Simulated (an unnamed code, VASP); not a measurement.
# One calculation of RbNbTe2, two programs

```
CELL_PARAMETERS angstrom
3.88945 -0.00010 -0.00012
-1.94481 3.36988 -0.00027
-0.00052 -0.00157 18.25077
ATOMIC_POSITIONS crystal
Rb 0.00014 0.00031 0.24998
Rb 0.00019 0.00020 0.75000
Nb 0.00006 0.99981 0.00001
Nb 0.99989 0.00012 0.50000
Te 0.33339 0.66642 0.09551
Te 0.33316 0.66670 0.59551
Te 0.33320 0.66676 0.40449
Te 0.33330 0.66633 0.90450
```

Change from the starting cell: cell x2, atoms moved at random (sigma 0.05 Å) and cell strained at random (1.5 %), then relaxed without symmetry.

Alike in both runs: functional PBE; k mesh 6 × 6 × 1; occupations gaussian, width 0.1 eV; no spin polarisation.

The unnamed code relaxed the structure, and its values are those at the end. VASP's run is a single point on that final structure, the one shown.

|  | VASP | unnamed code |
| --- | --- | --- |
| version | VASP 6.6.1 | unnamed code |
| potentials or method | VASP PAW PBE potentials, release 64 (Rb_sv, Nb_sv, Te) | scalar-relativistic, plane waves, PAW |
| plane-wave cutoff (eV) | 520 | 420 |
| valence electrons in the cell | 68 | 108 |

VASP gave:

| Property | Result |
| --- | --- |
| gap on the k mesh at the Fermi level (eV) | 0.66 |
| least direct gap on the mesh (eV) | 0.76 |
| pressure (GPa) | 0.0 |
| rms of the force components (eV/Å) | 0.009 |

**Question.** Which values does the unnamed code return?

**Answer.** gap on the k mesh at the Fermi level (eV): 0.66; least direct gap on the mesh (eV): 0.77; pressure (GPa): 0.0; rms of the force components (eV/Å): 0.003.

VASP's potentials hold 68 valence electrons a cell and the unnamed code's 108, so a difference there can come from the potentials and not from the codes.

Spin-orbit coupling is off throughout.

Run times:

- unnamed code: 73 s of wall time on 1 thread of an Intel Xeon 6975P-C (Granite Rapids), started by `dft run input.yaml --threads 1 --pin off --max-ram 3072MiB --backend cpu --events-out ev --progress --plain --runs-dir out`.

Each run was timed once on a shared host, so it is rough. The unnamed code's time covers its whole relaxation, of 5 steps. The unnamed code was a development build. These times show the scale of the cost.
